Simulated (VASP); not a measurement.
# HPtS2 in VASP: single point with revPBE+D3(BJ)

Aim: the single point of HPtS2 with revPBE+D3(BJ).

Program: VASP 6.6.1. These are calculated values, not measurements. Logs are shortened: lines on timing, memory, paths and dates and some standing lists are left out, and cuts for length are marked.

### 1 The cell of the first run

The cell holds a slab with vacuum, 4 atoms: a = 3.542 Å, b = 3.542 Å, c = 17.984 Å, α = 90.00°, β = 90.00°, γ = 120.00°.

### 2 Single point, revPBE+D3(BJ), collinear spin

Input file INCAR:

```
PREC = Accurate
ENCUT = 400
EDIFF = 1E-6
ISMEAR = -5
SIGMA = 0.05
LREAL = False
LASPH = True
NELM = 200
ALGO = Normal
ISIF = 2
LWAVE = False
LCHARG = False
ISPIN = 2
MAGMOM = 0 0 0 1
LORBIT = 11
LMAXMIX = 4
LDIPOL = True
IDIPOL = 3
DIPOL = 0.5 0.5 0.326
GGA = RE
IVDW = 12
NBANDS = 24
GGA_COMPAT = False
NELMDL = -8
```

Input file KPOINTS:

```
Automatic mesh
0
Gamma
  9 9 1
```

Input file POSCAR:

```
HPtS2
1.0
    3.5415269801      0.0000000000      0.0000000000
   -1.7707634901      3.0670523330      0.0000000000
    0.0000000000      0.0000000000     17.9835335844
S Pt H
2 1 1
Direct
    0.6666666667      0.3333333333      0.2224256974
    0.3333333333      0.6666666667      0.3605261199
    0.0000000000      0.0000000000      0.2914759086
    0.3333333333      0.8333333333      0.4311685787
```

Potentials or basis: VASP PAW PBE potentials, release 64 (S, Pt, H).

Run with:

```
$ cat potpaw_PBE.64/S/POTCAR potpaw_PBE.64/Pt/POTCAR potpaw_PBE.64/H/POTCAR > POTCAR
$ mpirun -np 1 vasp_std > vasp.out
```

OUTCAR:

```text
PREC = Accurate
   ENCUT = 400
   EDIFF = 1E-6
   ISMEAR = -5
   LREAL = False
   LASPH = True
   NELM = 200
   ISIF = 2
   ISPIN = 2
   LORBIT = 11
   GGA = RE
   IVDW = 12
   NELMDL = -8
 IVDW          = 12

 ion  position               nearest neighbor table
   1  0.667  0.333  0.222-   3 2.39   3 2.39   3 2.39
   2  0.333  0.667  0.361-   4 1.40   3 2.39   3 2.39   3 2.39
   3  0.000  0.000  0.291-   1 2.39   1 2.39   1 2.39   2 2.39   2 2.39   2 2.39
   4  0.333  0.833  0.431-   2 1.40

  LATTYP: Found a hexagonal cell.
 ALAT       =     3.5415269801
 C/A-ratio  =     5.0779038775

  Lattice vectors:

 A1 = (   3.5415269801,   0.0000000000,   0.0000000000)
 A2 = (  -1.7707634901,   3.0670523330,   0.0000000000)
 A3 = (   0.0000000000,   0.0000000000,  17.9835335844)

Analysis of symmetry for initial positions (statically):
=====================================================================
 Subroutine PRICEL returns:
 Original cell was already a primitive cell.

 Routine SETGRP: Setting up the symmetry group for a
 hexagonal supercell.

 Subroutine GETGRP returns: Found  1 space group operations
 (whereof  1 operations were pure point group operations)
 out of a pool of 24 trial point group operations.

The static configuration has the point symmetry C_1 .

Analysis of symmetry for dynamics (positions and initial velocities):
=====================================================================
 Subroutine PRICEL returns:
 Original cell was already a primitive cell.

 Routine SETGRP: Setting up the symmetry group for a
 hexagonal supercell.

 Subroutine GETGRP returns: Found  1 space group operations
 (whereof  1 operations were pure point group operations)
 out of a pool of 24 trial point group operations.

The dynamic configuration has the point symmetry C_1 .

Analysis of structural, dynamic, and magnetic symmetry:
=====================================================================
 Subroutine PRICEL returns:
 Original cell was already a primitive cell.

 Routine SETGRP: Setting up the symmetry group for a
 hexagonal supercell.

 Subroutine GETGRP returns: Found  1 space group operations
 (whereof  1 operations were pure point group operations)
 out of a pool of 24 trial point group operations.

The overall configuration has the point symmetry C_1 .

 Subroutine INISYM returns: Found  1 space group operations
 (whereof  1 operations are pure point group operations),
 and found     1 'primitive' translations

----------------------------------------------------------------------------------------

                                     Primitive cell

  volume of cell :     195.3380

  direct lattice vectors                    reciprocal lattice vectors
     3.541526980  0.000000000  0.000000000     0.282364078  0.163022976  0.000000000
    -1.770763490  3.067052333  0.000000000     0.000000000  0.326045953  0.000000000
     0.000000000  0.000000000 17.983533584     0.000000000  0.000000000  0.055606424

  length of vectors
     3.541526980  3.541526980 17.983533584     0.326045953  0.326045953  0.055606424

  position of ions in fractional coordinates (direct lattice)
     0.666666667  0.333333333  0.222425697
     0.333333333  0.666666667  0.360526120
     0.000000000  0.000000000  0.291475909
     0.333333333  0.833333333  0.431168579

  ion indices of the primitive-cell ions
   primitive index   ion index
                 1           1
                 2           2
                 3           3
                 4           4

----------------------------------------------------------------------------------------

 KPOINTS: Automatic mesh

Automatic generation of k-mesh.
 Grid dimensions read from file:
 generate k-points for:    9    9    1

 Generating k-lattice:

  Cartesian coordinates                     Fractional coordinates (reciprocal lattice)
     0.031373786  0.018113664  0.000000000     0.111111111 -0.000000000  0.000000000
     0.000000000  0.036227328  0.000000000     0.000000000  0.111111111  0.000000000
     0.000000000  0.000000000  0.055606424     0.000000000  0.000000000  1.000000000

  Length of vectors
     0.036227328  0.036227328  0.055606424

  Shift w.r.t. Gamma in fractional coordinates (k-lattice)
     0.000000000  0.000000000  0.000000000

 TETIRR: Found    240 inequivalent tetrahedra from      486

 Subroutine IBZKPT returns following result:
 ===========================================

 Found     41 irreducible k-points:

 Following reciprocal coordinates:
            Coordinates               Weight
  0.000000  0.000000  0.000000      1.000000
  0.111111 -0.000000  0.000000      2.000000
  0.000000  0.111111  0.000000      2.000000
 -0.111111  0.111111  0.000000      2.000000
  0.222222  0.000000  0.000000      2.000000
  0.000000  0.222222  0.000000      2.000000
[... 16 lines left out ...]
  0.333333  0.111111  0.000000      2.000000
 -0.111111  0.444444  0.000000      2.000000
 [... further k-points ...]
   k-points           NKPTS =     41   k-points in BZ     NKDIM =     41   number of bands    NBANDS=     24
   number of dos      NEDOS =    301   number of ions     NIONS =      4
   total plane-waves  NPLWV =  69120
   dimension x,y,z NGX =    24 NGY =   24 NGZ =  120
   dimension x,y,z NGXF=    48 NGYF=   48 NGZF=  240
   ions per type =               2   1   1
   NGX,Y,Z   is equivalent  to a cutoff of  11.27, 11.27, 11.09 a.u.
   NGXF,Y,Z  is equivalent  to a cutoff of  22.53, 22.53, 22.19 a.u.
 SYSTEM =  unknown system
   PREC   = accura    normal or accurate (medium, high low for compatibility)
   ISTART =      0    job   : 0-new  1-cont  2-samecut
   ICHARG =      2    charge: 1-file 2-atom 10-const
   ISPIN  =      2    spin polarized calculation?
   LNONCOLLINEAR =      F non collinear calculations
   LSORBIT =      F    spin-orbit coupling
   LASPH  =      T    aspherical Exc in radial PAW
   ENCUT  =  400.0 eV  29.40 Ry    5.42 a.u.   5.78  5.78 29.33*2*pi/ulx,y,z
   NELM   =    200;   NELMIN=  2; NELMDL= -8     # of ELM steps
   EDIFF  = 0.1E-05   stopping-criterion for ELM
   LREAL  =      F    real-space projection
   EDIFFG = 0.1E-04   stopping-criterion for IOM
   NSW    =      0    number of steps for IOM
   IBRION =     -1    ionic relax: 0-MD 1-quasi-New 2-CG
   NFREE  =      0    steps in history (QN), initial steepest desc. (CG)
   ISIF   =      2    stress and relaxation
   ISYM   =      2    0-nonsym 1-usesym 2-fastsym
   POTIM  = 0.5000    time-step for ionic-motion
   TEBEG  =    0.0;   TEEND  =   0.0 temperature during run
   PSTRESS=    0.0 pullay stress
   NELECT =      23.0000    total number of electrons
   NUPDOWN=      -1.0000    fix difference up-down
   EMIN   =  10.00;   EMAX   =-10.00  energy-range for DOS
   EFERMI =   0.00;   METHOD = LEGACY
   ISMEAR =    -5;   SIGMA  =   0.05  broadening in eV -4-tet -1-fermi 0-gaus
   EFERMI_NEDOS =   21; number of points for ismear=-14 and -15
   IALGO  =     38    algorithm
   IMIX   =      4    mixing-type and parameters
     AMIX     =   0.40;   BMIX     =  1.00
     AMIX_MAG =   1.60;   BMIX_MAG =  1.00
  volume/ion in A,a.u.               =      48.83       329.55
  Fermi-wavevector in a.u.,A,eV,Ry     =   0.802396  1.516308  8.759957  0.643839
  Thomas-Fermi vector in A             =   1.910065
   LORBIT       =     11    0 simple, 1 ext, 2 COOP (PROOUT), +10 PAW based schemes
   GGA     = RE    functional components
   LHFCALC =     F    Hartree Fock is set to
   AEXX    =    0.0000 exact exchange contribution
   IVDW    =    12    specifies the selected vdW correction
   LEPSILON=     F    determine dielectric tensor
   LRPA    =     F    only Hartree local field effects (RPA)
 spin polarized calculation
 Fermi weights with tetrahedron method with Bloechl corrections
  energy-cutoff  :      400.00
  volume of cell :      195.34
 maximum number of plane-waves:      3569
   NGX = 11   NGY = 11   NGZ = 59

 dipolmoment           0.000000      0.000000      0.000008 electrons x Angstroem

 number of electron      22.9999994 magnetization       0.1641106

 dipolmoment           0.000000      0.000000     -0.117632 electrons x Angstroem

 Free energy of the ion-electron system (eV)
  ---------------------------------------------------
  ext. energy  EPLUGINS =         0.00000000
  ---------------------------------------------------
  free energy    TOTEN  =       -16.51932255 eV

  energy without entropy =      -16.51932255  energy(sigma->0) =      -16.51932255

 E-fermi :  -0.4905     XC(G=0):  -3.8128

 val. band max:       -0.4999630469   @ k =  -0.3333   0.2222   0.0000
 cond. band min:      -0.4919702553   @ k =   0.2222   0.0000   0.0000
 fundamental gap:      0.0079927915
 Fermi energy:        -0.4904938769

 spin component 1

 k-point     1 :       0.0000    0.0000    0.0000
  band No.  band energies     occupation
      1     -16.8180      1.00000
      2     -14.5907      1.00000
      3      -9.0483      1.00000
      4      -7.6825      1.00000
      5      -7.5994      1.00000
      6      -5.2816      1.00000
[... 15 lines left out ...]
     22       6.7943      0.00000
     23       7.6466      0.00000

 k-point     2 :       0.1111   -0.0000    0.0000
  band No.  band energies     occupation
      1     -16.6937      1.00000
      2     -14.5767      1.00000
      3      -9.0461      1.00000
      4      -7.6350      1.00000
      5      -7.5083      1.00000
      6      -5.2993      1.00000
[... 15 lines left out ...]
     22       7.1685      0.00000
     23       7.7320      0.00000
[... 544 lines left out ...]
     22       8.0946      0.00000
     23       8.4118      0.00000

 k-point    24 :      -0.1111    0.4444    0.0000
  band No.  band energies     occupation
      1     -15.7839      1.00000
      2     -14.3051      1.00000
      3      -8.8793      1.00000
      4      -8.1213      1.00000
      5      -7.1564      1.00000
      6      -6.1653      1.00000
[... 15 lines left out ...]
     22       8.1209      0.00000
     23       8.1910      0.00000

 [... further k-points ...]

 spin component 2

 k-point     1 :       0.0000    0.0000    0.0000
  band No.  band energies     occupation
      1     -16.7912      1.00000
      2     -14.5431      1.00000
      3      -9.0206      1.00000
      4      -7.6420      1.00000
      5      -7.5511      1.00000
      6      -5.2413      1.00000
[... 15 lines left out ...]
     22       6.8188      0.00000
     23       7.6652      0.00000

 k-point     2 :       0.1111   -0.0000    0.0000
  band No.  band energies     occupation
      1     -16.6671      1.00000
      2     -14.5283      1.00000
      3      -9.0171      1.00000
      4      -7.5922      1.00000
      5      -7.4654      1.00000
      6      -5.2594      1.00000
[... 15 lines left out ...]
     22       7.1954      0.00000
     23       7.7530      0.00000
[... 544 lines left out ...]
     22       8.1220      0.00000
     23       8.4409      0.00000

 k-point    24 :      -0.1111    0.4444    0.0000
  band No.  band energies     occupation
      1     -15.7596      1.00000
      2     -14.2509      1.00000
      3      -8.8500      1.00000
      4      -8.0941      1.00000
      5      -7.1114      1.00000
      6      -6.1241      1.00000
[... 15 lines left out ...]
     22       8.1482      0.00000
     23       8.2153      0.00000

 [... further k-points ...]

 [bands above 23 left out]

------------------------ aborting loop because EDIFF is reached ----------------------------------------

 vacuum level on the upper side and lower side of the slab       (xc-potential included)        -0.952         0.942

 Edisp (eV)   -1.85932

 E8    (eV) :    -1.2818

  FORCE on cell =-STRESS in cart. coord.  units (eV):
  Direction    XX          YY          ZZ          XY          YZ          ZX
  --------------------------------------------------------------------------------------
  -------------------------------------------------------------------------------------
  Total       0.18600     4.15779     1.14529     0.96488     1.77520     0.06521
  in kB       1.52560    34.10254     9.39373     7.91404    14.56029     0.53485
  external pressure =       15.01 kB  Pullay stress =        0.00 kB

 VOLUME and BASIS-vectors are now :
 -----------------------------------------------------------------------------
  energy-cutoff  :      400.00
  volume of cell :      195.34
      direct lattice vectors                 reciprocal lattice vectors
     3.541526980  0.000000000  0.000000000     0.282364078  0.163022976  0.000000000
    -1.770763490  3.067052333  0.000000000     0.000000000  0.326045953  0.000000000
     0.000000000  0.000000000 17.983533584     0.000000000  0.000000000  0.055606424

 POSITION                                       TOTAL-FORCE (eV/Angst)
 -----------------------------------------------------------------------------------
      1.77076      1.02235      4.00000         0.015077     -0.444766     -0.353817
     -0.00000      2.04470      6.48353        -0.153492      0.545147      0.732858
      0.00000      0.00000      5.24177         0.028503     -0.316696     -0.330165
     -0.29513      2.55588      7.75393         0.109911      0.216315     -0.048876
 -----------------------------------------------------------------------------------
    total drift:                                0.000039     -0.000019      0.000000

  FREE ENERGIE OF THE ION-ELECTRON SYSTEM (eV)
  ---------------------------------------------------
  free  energy   TOTEN  =       -18.3786456420 eV

  energy  without entropy=      -18.3786456420  energy(sigma->0) =      -18.37864564

 vacuum level on the upper side and lower side of the slab         2.441         4.401

 total charge

# of ion       s       p       d       tot
------------------------------------------
    1        1.366   2.269   0.000   3.634
    2        1.348   2.350   0.000   3.697
    3        0.678   0.727   8.089   9.494
    4        0.545   0.029   0.000   0.575
--------------------------------------------------
tot          3.936   5.375   8.089  17.400

 magnetization (x)

# of ion       s       p       d       tot
------------------------------------------
    1        0.003   0.031   0.000   0.034
    2        0.007   0.005   0.000   0.012
    3       -0.001   0.001   0.063   0.064
    4        0.004   0.000   0.000   0.005
--------------------------------------------------
tot          0.014   0.037   0.063   0.114
```

Wall time 5.9 min (1 thread of Oxide Virtual Turin-like, shared host); peak memory 0.4 GiB.

What came out:

```yaml
Free_energy: -18.3786 eV
Largest_force: 0.926 eV/Å
Net_moment: 0.16 μB per cell
Site_moments: S +0.03, +0.01; Pt +0.06; H +0.01 μB
Valence_electrons_inside_the_program's_atomic_spheres: S 3.63, 3.70; Pt 9.49; H 0.57
Dispersion_energy_per_atom: -0.465 eV
```

Forces in eV/Å, atoms in the order of the input:
```
S    0.015 -0.445 -0.354
S   -0.153  0.545  0.733
Pt   0.029 -0.317 -0.330
H    0.110  0.216 -0.049
```

Caveat: a moment this small can come from the mesh or the smearing; the PAW data sets were made with another functional, which shifts forces and pressure a little; spin-orbit coupling is left out, which moves the levels of the heavy elements; tetrahedron occupations give inexact forces and stress in metals.
